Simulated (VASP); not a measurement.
# NiO in VASP: a series of runs

The runs below take NiO through single point, relaxation of shape and atoms at fixed volume, with PBE.

All numbers are computed with VASP 6.6.1; they aren't measurements. Logs are shortened: lines on timing, memory, paths and dates and some standing lists are left out, and cuts for length are marked.

**What was measured.**

“Local correlations, non-local screening, multiplets, and band formation in NiO”, 2012, arxiv:1210.6675 quotes, for a bulk crystal of NiO: band gap 4.3 eV.

How close the calculation comes is told below.

## Step 1: The cell of the first run

Symmetry: Fm-3m, No. 225, cubic system. The conventional cell has a = 4.217 Å, b = 4.217 Å, c = 4.217 Å, α = 90.00°, β = 90.00°, γ = 90.00°. Within 2.8 Å of Ni (site symmetry m-3m) lie 6 O at 2.11 Å. Within 2.8 Å of O (site symmetry m-3m) lie 6 Ni at 2.11 Å.

## Step 2: Single point, PBE

File INCAR:

```
SYSTEM = NiO
PREC = Accurate
ENCUT = 520
EDIFF = 1E-6
ISMEAR = 0
SIGMA = 0.05
LREAL = .False.
LASPH = .True.
NELM = 100
ALGO = Normal
ISIF = 2
LWAVE = .False.
LCHARG = .False.
GGA = PE
NBANDS = 15
```

File KPOINTS:

```
Automatic mesh
0
Gamma
  14 14 14
  0 0 0
```

File POSCAR:

```
NiO
1.0
    0.0000000000      2.1084194095      2.1084194095
    2.1084194095      0.0000000000      2.1084194095
    2.1084194095      2.1084194095      0.0000000000
Ni O
1 1
Direct
    0.0000000000      0.0000000000      0.0000000000
    0.5000000000      0.5000000000      0.5000000000
```

Potentials or basis: VASP PAW PBE potentials, release 64 (Ni, O).

Run with:

```console
$ cat potpaw_PBE.64/Ni/POTCAR potpaw_PBE.64/O/POTCAR > POTCAR
$ mpirun -np 1 vasp_std > vasp.out
```

OUTCAR:

```text
SYSTEM = NiO
   PREC = Accurate
   ENCUT = 520
   EDIFF = 1E-6
   ISMEAR = 0
   LREAL = .False.
   LASPH = .True.
   NELM = 100
   ISIF = 2
   GGA = PE

 ion  position               nearest neighbor table
   1  0.000  0.000  0.000-   2 2.11   2 2.11   2 2.11   2 2.11   2 2.11   2 2.11
   2  0.500  0.500  0.500-   1 2.11   1 2.11   1 2.11   1 2.11   1 2.11   1 2.11

  LATTYP: Found a face centered cubic cell.
 ALAT       =     4.2168388190

  Lattice vectors:

 A1 = (   0.0000000000,   2.1084194095,   2.1084194095)
 A2 = (   2.1084194095,   0.0000000000,   2.1084194095)
 A3 = (   2.1084194095,   2.1084194095,   0.0000000000)

Analysis of symmetry for initial positions (statically):
=====================================================================
 Subroutine PRICEL returns:
 Original cell was already a primitive cell.

 Routine SETGRP: Setting up the symmetry group for a
 face centered cubic supercell.

 Subroutine GETGRP returns: Found 48 space group operations
 (whereof 48 operations were pure point group operations)
 out of a pool of 48 trial point group operations.

The static configuration has the point symmetry O_h .

Analysis of symmetry for dynamics (positions and initial velocities):
=====================================================================
 Subroutine PRICEL returns:
 Original cell was already a primitive cell.

 Routine SETGRP: Setting up the symmetry group for a
 face centered cubic supercell.

 Subroutine GETGRP returns: Found 48 space group operations
 (whereof 48 operations were pure point group operations)
 out of a pool of 48 trial point group operations.

The dynamic configuration has the point symmetry O_h .

 Subroutine INISYM returns: Found 48 space group operations
 (whereof 48 operations are pure point group operations),
 and found     1 'primitive' translations

----------------------------------------------------------------------------------------

                                     Primitive cell

  volume of cell :      18.7457

  direct lattice vectors                    reciprocal lattice vectors
     0.000000000  2.108419410  2.108419410    -0.237144468  0.237144468  0.237144468
     2.108419410  0.000000000  2.108419410     0.237144468 -0.237144468  0.237144468
     2.108419410  2.108419410  0.000000000     0.237144468  0.237144468 -0.237144468

  length of vectors
     2.981755324  2.981755324  2.981755324     0.410746268  0.410746268  0.410746268

  position of ions in fractional coordinates (direct lattice)
     0.000000000  0.000000000  0.000000000
     0.500000000  0.500000000  0.500000000

  ion indices of the primitive-cell ions
   primitive index   ion index
                 1           1
                 2           2

[... 88 lines left out ...]
   IALGO  =     38    algorithm
   IMIX   =      4    mixing-type and parameters
     AMIX     =   0.40;   BMIX     =  1.00
     AMIX_MAG =   1.60;   BMIX_MAG =  1.00
  volume/ion in A,a.u.               =       9.37        63.25
  Fermi-wavevector in a.u.,A,eV,Ry     =   1.552915  2.934585 32.811082  2.411547
  Thomas-Fermi vector in A             =   2.657222
   LORBIT       =      0    0 simple, 1 ext, 2 COOP (PROOUT), +10 PAW based schemes
   GGA     = PE    functional components
   LHFCALC =     F    Hartree Fock is set to
   AEXX    =    0.0000 exact exchange contribution
   IVDW    =     0    specifies the selected vdW correction
   LEPSILON=     F    determine dielectric tensor
   LRPA    =     F    only Hartree local field effects (RPA)
 non-spin polarized calculation
 Gauss-broadening in eV      SIGMA  =   0.05
  energy-cutoff  :      520.00
  volume of cell :       18.75
 maximum number of plane-waves:       531
 NGX is ok and might be reduce to    24
   NGX = 11   NGY = 11   NGZ = 11

 number of electron      16.0000014 magnetization

 Free energy of the ion-electron system (eV)
  ---------------------------------------------------
  ext. energy  EPLUGINS =         0.00000000
  ---------------------------------------------------
  free energy    TOTEN  =       -11.36257404 eV

  energy without entropy =      -11.35945776  energy(sigma->0) =      -11.36101590

 E-fermi :   7.3974     XC(G=0): -12.5174

 val. band max:        7.3886933748   @ k =  -0.3571   0.2857   0.1429
 cond. band min:       7.4013725408   @ k =   0.2857   0.0714   0.0000
 fundamental gap:      0.0126791660
 Fermi energy:         7.3974231346

 k-point     1 :       0.0000    0.0000    0.0000
  band No.  band energies     occupation
      1     -12.7361      2.00000
      2       4.4531      2.00000
      3       4.4531      2.00000
      4       4.4531      2.00000
      5       5.6721      2.00000
      6       5.6721      2.00000
      7       5.6721      2.00000
      8       5.9747      2.00000
      9       5.9747      2.00000
     10       8.9426      0.00000
     11      25.2132      0.00000
     12      26.3425      0.00000
     13      26.3425      0.00000
     14      26.3425      0.00000
[... 401 lines left out ...]
      2       1.3701      2.00000
      3       3.0186      2.00000
      4       3.2577      2.00000
      5       5.6298      2.00000
      6       6.2437      2.00000
      7       6.4823      2.00000
      8       6.9588      2.00000
      9       7.5722      0.00000
     10      12.3471      0.00000
     11      19.9669      0.00000
     12      21.8201      0.00000
     13      23.6230      0.00000
     14      25.9494      0.00000
     15      31.4955      0.00000

 [... further k-points ...]

------------------------ aborting loop because EDIFF is reached ----------------------------------------

  FORCE on cell =-STRESS in cart. coord.  units (eV):
  Direction    XX          YY          ZZ          XY          YZ          ZX
  --------------------------------------------------------------------------------------
  -------------------------------------------------------------------------------------
  Total       -0.8785390     -0.8785390     -0.8785390      0.0000000     -0.0000000      0.0000000
  in kB      -75.0880140    -75.0880140    -75.0880140      0.0000000     -0.0000000      0.0000000
  external PRESSURE =     -75.0880140 kB  Pullay stress =       0.0000000 kB

 VOLUME and BASIS-vectors are now :
 -----------------------------------------------------------------------------
  energy-cutoff  :      520.00
  volume of cell :       18.75
      direct lattice vectors                 reciprocal lattice vectors
     0.000000000  2.108419410  2.108419410    -0.237144468  0.237144468  0.237144468
     2.108419410  0.000000000  2.108419410     0.237144468 -0.237144468  0.237144468
     2.108419410  2.108419410  0.000000000     0.237144468  0.237144468 -0.237144468

 POSITION                                       TOTAL-FORCE (eV/Angst)
 -----------------------------------------------------------------------------------
      0.00000      0.00000      0.00000         0.000000     -0.000000      0.000000
      2.10842      2.10842      2.10842        -0.000000      0.000000     -0.000000
 -----------------------------------------------------------------------------------
    total drift:                                0.000000     -0.000000     -0.000000

  FREE ENERGIE OF THE ION-ELECTRON SYSTEM (eV)
  ---------------------------------------------------
  free  energy   TOTEN  =       -11.3625740422 eV

  energy  without entropy=      -11.3594577626  energy(sigma->0) =      -11.36101590
```

OSZICAR:

```text
N       E                     dE             d eps       ncg     rms          rms(c)
DAV:   1     0.802029639031E+02    0.80203E+02   -0.76974E+03  3215   0.137E+03
DAV:   2    -0.923589241042E+01   -0.89439E+02   -0.78550E+02  3470   0.262E+02
DAV:   3    -0.135560146667E+02   -0.43201E+01   -0.42013E+01  3652   0.626E+01
DAV:   4    -0.135972429653E+02   -0.41228E-01   -0.41210E-01  3755   0.594E+00
DAV:   5    -0.135982048126E+02   -0.96185E-03   -0.96184E-03  3856   0.933E-01    0.125E+01
DAV:   6    -0.131248911285E+02    0.47331E+00   -0.13617E+01  3237   0.693E+01    0.154E+01
DAV:   7    -0.114360125180E+02    0.16889E+01   -0.68240E+00  3401   0.624E+01    0.464E+00
DAV:   8    -0.113650513299E+02    0.70961E-01   -0.40796E-01  3956   0.110E+01    0.175E+00
DAV:   9    -0.113634576124E+02    0.15937E-02   -0.30261E-02  3603   0.216E+00    0.285E-01
DAV:  10    -0.113626475760E+02    0.81004E-03   -0.42283E-03  3993   0.142E+00    0.105E-01
DAV:  11    -0.113625914180E+02    0.56158E-04   -0.55466E-04  4691   0.324E-01    0.583E-02
DAV:  12    -0.113625731513E+02    0.18267E-04   -0.50718E-05  4393   0.113E-01    0.565E-03
DAV:  13    -0.113625740422E+02   -0.89091E-06   -0.34391E-06  3657   0.202E-02
   1 F= -.11362574E+02 E0= -.11361016E+02  d E =-.311628E-02
```

Run time: 40 s. Hardware: 1 thread of Intel Xeon 8259CL, shared host; peak memory 0.16 GiB.

Results:

- Free energy: -11.3626 eV
- Pressure: -7.5 GPa
- Band gap on the k mesh: zero (bands 8 and 9 overlap by 2.70 eV)

Levels at points of the mesh, in eV from the Fermi level:
```csv
k point,band 4,band 5,band 6,band 7,band 8,band 9,band 10,band 11,band 12,band 13
"(0.00, 0.00, 0.00)",-2.94,-1.73,-1.73,-1.73,-1.42,-1.42,1.55,17.82,18.95,18.95
"(0.50, 0.00, 0.00)",-5.16,-0.95,-0.95,-0.60,1.28,1.28,5.67,9.85,14.09,14.09
"(0.50, 0.50, 0.00)",-4.17,-2.64,-1.05,-0.70,-0.70,-0.59,6.32,10.42,12.42,16.46
```

Caveat: the cell stands under tension; the run has no spin polarisation; semilocal functionals often make such compounds metallic where correlation or magnetic order opens a gap, which also shifts bond lengths. Spin polarisation is off, so any magnetic state and its effect on volume and gap are missing.

## Step 3: Single point, PBE, collinear spin, ferromagnetic start (9.37 Å³/atom)

File INCAR:

```
PREC     = Accurate       # precision mode
ENCUT    = 520            # plane-wave cutoff, eV
EDIFF    = 1E-7           # SCF threshold, eV
ISMEAR   = 0              # smearing method
SIGMA    = 0.05           # smearing width, eV
LREAL    = F              # projectors in reciprocal space
LASPH    = T              # aspherical terms in the spheres
NELM     = 150            # most SCF steps
ALGO     = Normal         # electronic algorithm
ISIF     = 2              # what is computed and relaxed
LWAVE    = F              # write WAVECAR
LCHARG   = F              # write CHGCAR
ISPIN    = 2              # spin polarisation
MAGMOM   = 1.62 0         # initial moments
LORBIT   = 11             # projections on sites
LMAXMIX  = 4              # l up to which the mixer works
GGA      = PE             # functional
NBANDS   = 19             # bands
```

File KPOINTS:

```
regular mesh
0
Gamma
  14 14 14
```

POSCAR is that of step 2.

Potentials or basis: VASP PAW PBE potentials, release 64 (Ni, O).

Run with:

```console
$ cat potpaw_PBE.64/Ni/POTCAR potpaw_PBE.64/O/POTCAR > POTCAR
$ mpirun -np 1 vasp_std > vasp.out
```

It took 2.1 min on 1 thread of Intel Xeon 8259CL, shared host; peak memory 0.19 GiB.

The run converged. Its results:

```yaml
Free_energy: -11.4798 eV
Pressure: -0.5 GPa
Net_moment: 1.77 μB per cell
Site_moments: Ni +1.46; O +0.27 μB
Valence_electrons_inside_the_program's_atomic_spheres: Ni 8.93; O 4.97
```

Levels at points of the mesh, in eV from the Fermi level:
Spin up:
| k point | band 7 | band 8 | band 9 | band 10 | band 11 | band 12 |
| --- | --- | --- | --- | --- | --- | --- |
| (0.00, 0.00, 0.00) | -2.59 | -2.59 | -2.59 | 1.39 | 17.78 | 18.72 |
| (0.50, 0.00, 0.00) | -1.42 | 0.23 | 0.23 | 5.55 | 9.70 | 13.84 |
| (0.50, 0.50, 0.00) | -2.28 | -1.64 | -1.64 | 5.96 | 10.40 | 12.12 |
Spin down:
| k point | band 5 | band 6 | band 7 | band 8 | band 9 | band 10 |
| --- | --- | --- | --- | --- | --- | --- |
| (0.00, 0.00, 0.00) | -1.77 | -1.77 | -1.77 | -0.53 | -0.53 | 1.74 |
| (0.50, 0.00, 0.00) | -0.92 | -0.92 | -0.56 | 2.18 | 2.18 | 5.72 |
| (0.50, 0.50, 0.00) | -2.69 | -0.74 | -0.74 | -0.13 | 0.36 | 6.42 |

Caveat: a cell with one magnetic atom can't hold antiferromagnetic order, which such compounds often take; semilocal functionals often make such compounds metallic where correlation or magnetic order opens a gap, which also shifts bond lengths.

## Step 4: Single point, PBE, collinear spin, ferromagnetic start (9.42 Å³/atom)

This run uses another cell than the first one, of 9.42 Å³/atom.

File INCAR:

```
SYSTEM = NiO
  ALGO = Normal
  EDIFF = 1E-6
  ENCUT = 520
  GGA = PE
  ISIF = 2
  ISMEAR = 0
  ISPIN = 2
  LASPH = .True.
  LCHARG = .False.
  LMAXMIX = 4
  LORBIT = 11
  LREAL = .False.
  LWAVE = .False.
  MAGMOM = 1.54 0
  NBANDS = 19
  NELM = 150
  PREC = Accurate
  SIGMA = 0.05
```

File KPOINTS:

```
k-points
0
Gamma
  14 14 14
  0 0 0
```

File POSCAR:

```
NiO
1.0
    0.0000000000      2.1115829988      2.1115829988
    2.1115829988      0.0000000000      2.1115829988
    2.1115829988      2.1115829988      0.0000000000
Ni O
1 1
Direct
    0.0000000000      0.0000000000      0.0000000000
    0.5000000000      0.5000000000      0.5000000000
```

Potentials or basis: VASP PAW PBE potentials, release 64 (Ni, O).

Run with:

```console
$ cat potpaw_PBE.64/Ni/POTCAR potpaw_PBE.64/O/POTCAR > POTCAR
$ mpirun -np 1 vasp_std > vasp.out
```

OUTCAR:

```text
SYSTEM = NiO
   EDIFF = 1E-6
   ENCUT = 520
   GGA = PE
   ISIF = 2
   ISMEAR = 0
   ISPIN = 2
   LASPH = .True.
   LORBIT = 11
   LREAL = .False.
   NELM = 150
   PREC = Accurate

 ion  position               nearest neighbor table
   1  0.000  0.000  0.000-   2 2.11   2 2.11   2 2.11   2 2.11   2 2.11   2 2.11
   2  0.500  0.500  0.500-   1 2.11   1 2.11   1 2.11   1 2.11   1 2.11   1 2.11

  LATTYP: Found a face centered cubic cell.
 ALAT       =     4.2231659976

  Lattice vectors:

 A1 = (   0.0000000000,   2.1115829988,   2.1115829988)
 A2 = (   2.1115829988,   0.0000000000,   2.1115829988)
 A3 = (   2.1115829988,   2.1115829988,   0.0000000000)
[... 1270 lines left out ...]

 VOLUME and BASIS-vectors are now :
 -----------------------------------------------------------------------------
  energy-cutoff  :      520.00
  volume of cell :       18.83
      direct lattice vectors                 reciprocal lattice vectors
     0.000000000  2.111582999  2.111582999    -0.236789177  0.236789177  0.236789177
     2.111582999  0.000000000  2.111582999     0.236789177 -0.236789177  0.236789177
     2.111582999  2.111582999  0.000000000     0.236789177  0.236789177 -0.236789177

 POSITION                                       TOTAL-FORCE (eV/Angst)
 -----------------------------------------------------------------------------------
      0.00000      0.00000      0.00000         0.000000      0.000000     -0.000000
      2.11158      2.11158      2.11158        -0.000000     -0.000000      0.000000
 -----------------------------------------------------------------------------------
    total drift:                                0.000000     -0.000000     -0.000000

  FREE ENERGIE OF THE ION-ELECTRON SYSTEM (eV)
  ---------------------------------------------------
  free  energy   TOTEN  =       -11.4794589486 eV

  energy  without entropy=      -11.4779119329  energy(sigma->0) =      -11.47868544

 total charge

# of ion       s       p       d       tot
------------------------------------------
    1        0.322   0.380   8.223   8.925
    2        1.556   3.408   0.000   4.964
--------------------------------------------------
tot          1.878   3.788   8.223  13.889

 magnetization (x)

# of ion       s       p       d       tot
------------------------------------------
    1        0.011   0.014   1.439   1.465
    2        0.027   0.247   0.000   0.274
--------------------------------------------------
tot          0.038   0.261   1.439   1.739
```

stdout:

```text
POSCAR found type information on POSCAR NiO
 POSCAR found :  2 types and       2 ions
 scaLAPACK will be used
 LDA part: xc-table for (Slater+PW92), standard interpolation
 POSCAR, INCAR and KPOINTS ok, starting setup
 FFT: planning ... GRIDC
 FFT: planning ... GRID_SOFT
 FFT: planning ... GRID
 WAVECAR not read
 entering main loop
```

Wall time 1.9 min (1 thread of Intel Xeon 8259CL, shared host); peak memory 0.19 GiB.

Results:

```yaml
Free_energy: -11.4795 eV
Pressure: -1.4 GPa
Net_moment: 1.78 μB per cell
Site_moments: Ni +1.47; O +0.27 μB
Valence_electrons_inside_the_program's_atomic_spheres: Ni 8.93; O 4.96
```

Caveat: a cell with one magnetic atom can't hold antiferromagnetic order, which such compounds often take; semilocal functionals often make such compounds metallic where correlation or magnetic order opens a gap, which also shifts bond lengths. With open d or f shells a metallic result of PBE can be an artefact of self-interaction; +U or a hybrid may open a gap.

(Continued in part 2 of 2.)

The gap in the log of VASP goes by the Fermi energy; the results here count the filled bands.